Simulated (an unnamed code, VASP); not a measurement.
FeO: VASP beside the unnamed code

```
Fe O
1.0
     0.00000    2.05874    2.05874
     2.05874    0.00000    2.05874
     2.05874    2.05874    0.00000
Fe O
1 1
Direct
  0.00000 0.00000 0.00000
  0.50000 0.50000 0.50000
```

Alike in both runs: task single point; functional PBE; k mesh 14 × 14 × 14; occupations gaussian, width 0.05 eV; no spin polarisation.

|  | VASP | unnamed code |
| --- | --- | --- |
| version | VASP 6.6.1 | unnamed code |
| potentials or method | VASP PAW PBE potentials, release 64 (Fe_sv, O_h) | scalar-relativistic, plane waves, PAW |
| plane-wave cutoff (eV) | 1340 | 420 |
| valence electrons in the cell | 22 | 22 |

VASP gave:

- gap on the k mesh at the Fermi level (eV): none
- pressure (GPa): -5.0

What did the unnamed code give for the same quantities?

gap on the k mesh at the Fermi level (eV): none; pressure (GPa): -4.5.

A gap of «none» marks a metal or a gap that the smearing closes. The functional is the same, so the differences come from potentials, cutoffs and numerics.

How long it took:

|  | VASP | unnamed code |
| --- | --- | --- |
| wall time | not given | 3.2 s |
| run on | 1 core | 1 thread |
| processor | AMD EPYC 9R45 (Zen 5) | AMD EPYC (Zen 3) |
| launch command | `mpirun -np 1 vasp_std > vasp.out` | `dft run input.yaml --threads 1 --pin off --max-ram 2560MiB --backend cpu --events-out ev --progress --plain --runs-dir out` |

Each run was timed once on a host shared with other jobs, which can slow it. A run may also have computed things that aren't shown. The unnamed code was a development build. These times show the scale of the cost.
